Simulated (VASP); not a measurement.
Write the native input for VASP 6.6.1 that does the following.

| Item | Value |
| --- | --- |
| Task | single point |
| Functional | LDA |
| Potentials or basis | VASP PAW LDA potentials, release 64 (Zr_sv, Hg) |
| Cutoff | 500 eV |
| k mesh | 8 × 8 × 8 |
| Occupations | fermi-dirac, width 0.0272 eV |
| Spin | no spin polarisation |
| Dipole correction | no |
| Further INCAR settings | ALGO = Normal; EDIFF = 1e-06; NBANDS = 19 |

The structure of ZrHg lies in POSCAR:

```
ZrHg
1.0
    3.1470000000      0.0000000000      0.0000000000
    0.0000000000      3.1470000000      0.0000000000
    0.0000000000      0.0000000000      4.1700000000
Zr Hg
1 1
Direct
    0.5000000000      0.5000000000      0.5000000000
    0.0000000000      0.0000000000      0.0000000000
```

These files were run (other wordings do the same):

INCAR

```
SYSTEM = ZrHg
PREC = Accurate
ENCUT = 500
EDIFF = 1E-6
ISMEAR = -1
SIGMA = 0.0272
LREAL = .FALSE.
LASPH = .TRUE.
NELM = 120
ALGO = Normal
ISIF = 2
LWAVE = .FALSE.
LCHARG = .FALSE.
GGA = CA
NBANDS = 19
GGA_COMPAT = .FALSE.
```

KPOINTS

```
regular mesh
0
G
  8 8 8
  0 0 0
```

Potentials or basis: VASP PAW LDA potentials, release 64 (Zr_sv, Hg).

Run with:

```console
$ cat potpaw_LDA.64/Zr_sv/POTCAR potpaw_LDA.64/Hg/POTCAR > POTCAR
$ mpirun -np 1 vasp_std > vasp.out
```

Results of the run:

```yaml
Pressure: -3.3 GPa
Band_gap_on_the_k_mesh: zero (bands 12 and 13 overlap by 1.44 eV)
```

Caveat: the cell stands under tension; spin-orbit coupling is left out, which moves the levels of the heavy elements.

Run time: 18 s on 1 thread of Intel Xeon 8481C, on a shared host, peak memory 0.18 GiB.
